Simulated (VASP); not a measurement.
# Ca (I4_1/amd) in VASP: electric field gradients with PBE

Aim: the electric field gradients of Ca with PBE.

Everything below comes from runs of VASP 6.6.1. Logs are shortened: lines on timing, memory, paths and dates and some standing lists are left out, and cuts for length are marked.

## 1. The cell of the first run

It takes space group I4_1/amd (No. 141, tetragonal). Conventional cell: a = 6.024 Å, b = 6.024 Å, c = 8.776 Å, α = 90.00°, β = 90.00°, γ = 90.00°. Ca (site symmetry -4m2) has 4 Ca at 3.73 Å within 4.9 Å.

## 2. Electric field gradients, PBE (z stretched by +2 % at fixed volume)

The input, INCAR:

```
  ALGO = Normal
  EDIFF = 1E-8
  ENCUT = 520
  GGA = PE
  ISIF = 2
  ISMEAR = -1
  LASPH = T
  LCHARG = F
  LEFG = T
  LREAL = F
  LWAVE = F
  NBANDS = 17
  NELM = 80
  PREC = Accurate
  SIGMA = 0.05
```

The input, KPOINTS:

```
k-points
0
Gamma
  11 11 11
```

The input, POSCAR:

```
Ca
1.0
    0.0000000000      4.2597096006      4.3881377309
    4.2597096006      0.0000000000      4.3881377309
    4.2597096006      4.2597096006      0.0000000000
Ca
2
Direct
    0.0000000000      0.0000000000      0.0000000000
    0.2500000000      0.2500000000      0.2500000000
```

Potentials or basis: VASP PAW PBE potentials, release 64 (Ca_sv).

Command:

```sh
cat potpaw_PBE.64/Ca_sv/POTCAR > POTCAR
mpirun -np 1 vasp_std > vasp.out
```

OUTCAR:

```text
EDIFF = 1E-8
   ENCUT = 520
   GGA = PE
   ISIF = 2
   ISMEAR = -1
   LASPH = T
   LREAL = F
   NELM = 80
   PREC = Accurate

 ion  position               nearest neighbor table
   1  0.000  0.000  0.000-
   2  0.250  0.250  0.250-

  LATTYP: Found a body centered tetragonal cell.
 ALAT       =     6.0241390889
 C/A-ratio  =     1.4568513994

  Lattice vectors:

 A1 = (  -4.2597096006,   0.0000000000,   4.3881377309)
 A2 = (   4.2597096006,   0.0000000000,   4.3881377309)
 A3 = (   0.0000000000,   4.2597096006,  -4.3881377309)

Analysis of symmetry for initial positions (statically):
=====================================================================
 Subroutine PRICEL returns:
 Original cell was already a primitive cell.

 Routine SETGRP: Setting up the symmetry group for a
 body centered tetragonal supercell.

 Subroutine GETGRP returns: Found 16 space group operations
 (whereof  8 operations were pure point group operations)
 out of a pool of 16 trial point group operations.

The static configuration has the point symmetry D_2d.
 The point group associated with its full space group is D_4h.

Analysis of symmetry for dynamics (positions and initial velocities):
=====================================================================
 Subroutine PRICEL returns:
 Original cell was already a primitive cell.

 Routine SETGRP: Setting up the symmetry group for a
 body centered tetragonal supercell.

 Subroutine GETGRP returns: Found 16 space group operations
 (whereof  8 operations were pure point group operations)
 out of a pool of 16 trial point group operations.

The dynamic configuration has the point symmetry D_2d.
 The point group associated with its full space group is D_4h.

 Subroutine INISYM returns: Found 16 space group operations
 (whereof  8 operations are pure point group operations),
 and found     1 'primitive' translations

----------------------------------------------------------------------------------------

                                     Primitive cell

  volume of cell :     159.2466

  direct lattice vectors                    reciprocal lattice vectors
     0.000000000  4.259709601  4.388137731    -0.117378894  0.117378894  0.113943552
     4.259709601  0.000000000  4.388137731     0.117378894 -0.117378894  0.113943552
     4.259709601  4.259709601  0.000000000     0.117378894  0.117378894 -0.113943552

  length of vectors
     6.115625776  6.115625776  6.024139089     0.201342351  0.201342351  0.201342351

  position of ions in fractional coordinates (direct lattice)
     0.000000000  0.000000000  0.000000000
     0.250000000  0.250000000  0.250000000

  ion indices of the primitive-cell ions
   primitive index   ion index
                 1           1
                 2           2

----------------------------------------------------------------------------------------

 KPOINTS: k-points

Automatic generation of k-mesh.
 Grid dimensions read from file:
 generate k-points for:   11   11   11

 Generating k-lattice:

  Cartesian coordinates                     Fractional coordinates (reciprocal lattice)
    -0.010670809  0.010670809  0.010358505     0.090909091 -0.000000000  0.000000000
     0.010670809 -0.010670809  0.010358505    -0.000000000  0.090909091  0.000000000
     0.010670809  0.010670809 -0.010358505     0.000000000  0.000000000  0.090909091

  Length of vectors
     0.018303850  0.018303850  0.018303850

  Shift w.r.t. Gamma in fractional coordinates (k-lattice)
     0.000000000  0.000000000  0.000000000

 Subroutine IBZKPT returns following result:
 ===========================================

 Found    126 irreducible k-points:

 Following reciprocal coordinates:
            Coordinates               Weight
  0.000000  0.000000  0.000000      1.000000
  0.090909  0.000000  0.000000      8.000000
  0.181818  0.000000  0.000000      8.000000
  0.272727  0.000000  0.000000      8.000000
  0.363636  0.000000  0.000000      8.000000
  0.454545  0.000000  0.000000      8.000000
[... 16 lines left out ...]
 -0.272727  0.181818  0.000000      8.000000
 -0.181818  0.181818  0.000000      4.000000
 [... further k-points ...]
   k-points           NKPTS =    126   k-points in BZ     NKDIM =    126   number of bands    NBANDS=     17
   number of dos      NEDOS =    301   number of ions     NIONS =      2
   total plane-waves  NPLWV = 110592
   dimension x,y,z NGX =    48 NGY =   48 NGZ =   48
   dimension x,y,z NGXF=    96 NGYF=   96 NGZF=   96
   ions per type =               2
   NGX,Y,Z   is equivalent  to a cutoff of  13.05, 13.05, 13.25 a.u.
   NGXF,Y,Z  is equivalent  to a cutoff of  26.10, 26.10, 26.49 a.u.
 SYSTEM =  unknown system
   PREC   = accura    normal or accurate (medium, high low for compatibility)
   ISTART =      0    job   : 0-new  1-cont  2-samecut
   ICHARG =      2    charge: 1-file 2-atom 10-const
   ISPIN  =      1    spin polarized calculation?
   LNONCOLLINEAR =      F non collinear calculations
   LSORBIT =      F    spin-orbit coupling
   LASPH  =      T    aspherical Exc in radial PAW
   ENCUT  =  520.0 eV  38.22 Ry    6.18 a.u.  11.37 11.37 11.20*2*pi/ulx,y,z
   NELM   =     80;   NELMIN=  2; NELMDL= -5     # of ELM steps
   EDIFF  = 0.1E-07   stopping-criterion for ELM
   LREAL  =      F    real-space projection
   EDIFFG = 0.1E-06   stopping-criterion for IOM
   NSW    =      0    number of steps for IOM
   IBRION =     -1    ionic relax: 0-MD 1-quasi-New 2-CG
   NFREE  =      0    steps in history (QN), initial steepest desc. (CG)
   ISIF   =      2    stress and relaxation
   ISYM   =      2    0-nonsym 1-usesym 2-fastsym
   POTIM  = 0.5000    time-step for ionic-motion
   TEBEG  =    0.0;   TEEND  =   0.0 temperature during run
   PSTRESS=    0.0 pullay stress
   NELECT =      20.0000    total number of electrons
   NUPDOWN=      -1.0000    fix difference up-down
   EMIN   =  10.00;   EMAX   =-10.00  energy-range for DOS
   EFERMI =   0.00;   METHOD = LEGACY
   ISMEAR =    -1;   SIGMA  =   0.05  broadening in eV -4-tet -1-fermi 0-gaus
   EFERMI_NEDOS =   21; number of points for ismear=-14 and -15
   IALGO  =     38    algorithm
   IMIX   =      4    mixing-type and parameters
     AMIX     =   0.40;   BMIX     =  1.00
     AMIX_MAG =   1.60;   BMIX_MAG =  1.00
  volume/ion in A,a.u.               =      79.62       537.32
  Fermi-wavevector in a.u.,A,eV,Ry     =   0.819838  1.549269  9.144945  0.672134
  Thomas-Fermi vector in A             =   1.930714
   LORBIT       =      0    0 simple, 1 ext, 2 COOP (PROOUT), +10 PAW based schemes
   GGA     = PE    functional components
   LHFCALC =     F    Hartree Fock is set to
   AEXX    =    0.0000 exact exchange contribution
   IVDW    =     0    specifies the selected vdW correction
   LEPSILON=     F    determine dielectric tensor
   LRPA    =     F    only Hartree local field effects (RPA)
 non-spin polarized calculation
  energy-cutoff  :      520.00
  volume of cell :      159.25
 maximum number of plane-waves:      4311
 NGX is ok and might be reduce to    48
   NGX = 23   NGY = 23   NGZ = 23

 number of electron      20.0000000 magnetization

 Free energy of the ion-electron system (eV)
  ---------------------------------------------------
  ext. energy  EPLUGINS =         0.00000000
  ---------------------------------------------------
  free energy    TOTEN  =        -1.78601053 eV

  energy without entropy =       -1.75742602  energy(sigma->0) =       -1.77171828

 E-fermi :  -0.0626     XC(G=0):  -5.8158

 val. band max:       -0.0678814427   @ k =  -0.3636   0.1818   0.4545
 cond. band min:      -0.0625742755   @ k =  -0.3636   0.4545   0.1818
 fundamental gap:      0.0053071673
 Fermi energy:        -0.0626430910

 k-point     1 :       0.0000    0.0000    0.0000
  band No.  band energies     occupation
      1     -43.2687      2.00000
      2     -43.2525      2.00000
      3     -24.2488      2.00000
      4     -24.2486      2.00000
      5     -24.2486      2.00000
      6     -24.1909      2.00000
[... 9 lines left out ...]
     16       1.3336      0.00000
     17       1.3336      0.00000

 k-point     2 :       0.0909    0.0000    0.0000
  band No.  band energies     occupation
      1     -43.2685      2.00000
      2     -43.2527      2.00000
      3     -24.2492      2.00000
      4     -24.2491      2.00000
      5     -24.2484      2.00000
      6     -24.1909      2.00000
[... 9 lines left out ...]
     16       1.3081      0.00000
     17       1.3361      0.00000
[... 421 lines left out ...]
 k-point    24 :      -0.1818    0.1818    0.0000
  band No.  band energies     occupation
      1     -43.2664      2.00000
      2     -43.2549      2.00000
      3     -24.2553      2.00000
      4     -24.2518      2.00000
      5     -24.2432      2.00000
      6     -24.1956      2.00000
[... 9 lines left out ...]
     16       1.3724      0.00000
     17       1.4633      0.00000

 [... further k-points ...]
[... 5 lines left out ...]
  --------------------------------------------------------------------------------------
  -------------------------------------------------------------------------------------
  Total       -0.0537603     -0.0537603      0.1314246      0.0000000      0.0000000      0.0000000
  in kB       -0.5408813     -0.5408813      1.3222606      0.0000000      0.0000000      0.0000000
  external PRESSURE =       0.0801660 kB  Pullay stress =       0.0000000 kB

 VOLUME and BASIS-vectors are now :
 -----------------------------------------------------------------------------
  energy-cutoff  :      520.00
  volume of cell :      159.25
      direct lattice vectors                 reciprocal lattice vectors
     0.000000000  4.259709601  4.388137731    -0.117378894  0.117378894  0.113943552
     4.259709601  0.000000000  4.388137731     0.117378894 -0.117378894  0.113943552
     4.259709601  4.259709601  0.000000000     0.117378894  0.117378894 -0.113943552

 POSITION                                       TOTAL-FORCE (eV/Angst)
 -----------------------------------------------------------------------------------
      0.00000      0.00000      0.00000        -0.000000     -0.000000     -0.000000
      2.12985      2.12985      2.19407         0.000000      0.000000      0.000000
 -----------------------------------------------------------------------------------
    total drift:                               -0.000000     -0.000000     -0.000000

  FREE ENERGIE OF THE ION-ELECTRON SYSTEM (eV)
  ---------------------------------------------------
  free  energy   TOTEN  =        -1.7860105342 eV

  energy  without entropy=       -1.7574260229  energy(sigma->0) =       -1.77171828

 Electric field gradients (V/A^2)
---------------------------------------------------------------------
 ion       V_xx      V_yy      V_zz      V_xy      V_xz      V_yz
---------------------------------------------------------------------
   1       0.401     0.401    -0.802    -0.001    -0.001    -0.001
   2       0.401     0.401    -0.802    -0.001    -0.001    -0.001
---------------------------------------------------------------------

 Electric field gradients after diagonalization (V/A^2)
 (convention: |V_zz| > |V_xx| > |V_yy|)
----------------------------------------------------------------------
 ion       V_xx      V_yy      V_zz     asymmetry (V_yy - V_xx)/ V_zz
----------------------------------------------------------------------
   1       0.402     0.400    -0.802       0.002
   2       0.402     0.400    -0.802       0.002
----------------------------------------------------------------------

           NMR quadrupolar parameters

 Cq : quadrupolar parameter    Cq=e*Q*V_zz/h
 eta: asymmetry parameters     (V_yy - V_xx)/ V_zz
 Q  : nuclear electric quadrupole moment in mb (millibarn)
----------------------------------------------------------------------
 ion       Cq(MHz)       eta       Q (mb)
----------------------------------------------------------------------
   1      -0.002       0.002       1.000
   2      -0.002       0.002       1.000
----------------------------------------------------------------------
```

Run time: 5.2 min. Hardware: 1 thread of Intel Xeon Platinum 8559C (Emerald Rapids), shared host; peak memory 0.51 GiB.

What came out:

```yaml
Free_energy: -1.7860 eV
Pressure: 0.0 GPa
Band_gap_on_the_k_mesh: zero (bands 10 and 11 overlap by 0.80 eV)
Largest_electric_field_gradient_by_atom: Ca -0.8 V/Å²
```

Levels at points of the mesh, in eV from the Fermi level:
| k point | band 6 | band 7 | band 8 | band 9 | band 10 | band 11 | band 12 | band 13 | band 14 | band 15 |
| --- | --- | --- | --- | --- | --- | --- | --- | --- | --- | --- |
| (0.00, 0.00, 0.00) | -24.13 | -24.13 | -24.12 | -3.00 | 0.60 | 0.61 | 0.61 | 0.80 | 0.89 | 1.34 |

Electric field gradients, principal values (V/Å²):
| atom | least | middle | greatest (by size) |
| --- | --- | --- | --- |
| 1 Ca | 0.400 | 0.402 | -0.802 |
| 2 Ca | 0.400 | 0.402 | -0.802 |

Caveat: without QUAD_EFG the Cq values of the log hold for a quadrupole moment of 1 mb, not for the nuclei.
